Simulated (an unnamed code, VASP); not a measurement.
**Two plane-wave programs on Hf3N4**

```
Hf N
1.0
     0.00000    4.64765    4.64765
     4.64765    0.00000    4.64765
     4.64765    4.64765    0.00000
Hf N
6 8
Direct
  0.62500 0.62500 0.12500
  0.62500 0.62500 0.62500
  0.25000 0.25000 0.25000
  0.62500 0.12500 0.62500
  0.00000 0.00000 0.00000
  0.12500 0.62500 0.62500
  0.86693 0.86693 0.39920
  0.86693 0.39920 0.86693
  0.39920 0.86693 0.86693
  0.86693 0.86693 0.86693
  0.38307 0.38307 0.38307
  0.85080 0.38307 0.38307
  0.38307 0.38307 0.85080
  0.38307 0.85080 0.38307
```

Alike in both runs: functional PBEsol; k mesh 6 × 6 × 6; occupations gaussian, width 0.02 eV; no spin polarisation.

The unnamed code relaxed the structure, and its values are those at the end. VASP's run is a single point on that final structure, the one shown.

```csv
,VASP,unnamed code
version,VASP 6.6.1,unnamed code
potentials or method,"VASP PAW PBE potentials, release 64 (Hf_pv, N)","scalar-relativistic, plane waves, PAW"
plane-wave cutoff (eV),600,420
valence electrons in the cell,100,196
```

The unnamed code gave:

| Quantity | Value |
| --- | --- |
| gap on the k mesh at the Fermi level (eV) | 0.94 |
| least direct gap on the mesh (eV) | 1.08 |
| pressure (GPa) | -17.9 |
| rms of the force components (eV/Å) | 0.006 |

Task: Estimate VASP's values.

Result: gap on the k mesh at the Fermi level (eV): 0.94; least direct gap on the mesh (eV): 1.10; pressure (GPa): -19.5; rms of the force components (eV/Å): 0.014.

VASP's potentials were made for PBE, not for PBEsol. The functional is the same, so the differences come from potentials, cutoffs and numerics. VASP's potentials hold 100 valence electrons a cell and the unnamed code's 196, so a difference there can come from the potentials and not from the codes. The unnamed code's warnings: stress scf threshold loose.

Neither program's run includes spin-orbit coupling.

Run times:

- unnamed code: 8.1 s of wall time on 4 threads of a virtual AMD Turin (Zen 5), started by `dft run input.yaml --threads 4 --pin off --max-ram 10240MiB --backend cpu --events-out ev --progress --plain --runs-dir out`.

Each run was timed once on a host shared with other jobs, which can slow it. The unnamed code's time covers its whole relaxation, of 2 steps. The unnamed code was a development build. These times show the scale of the cost.
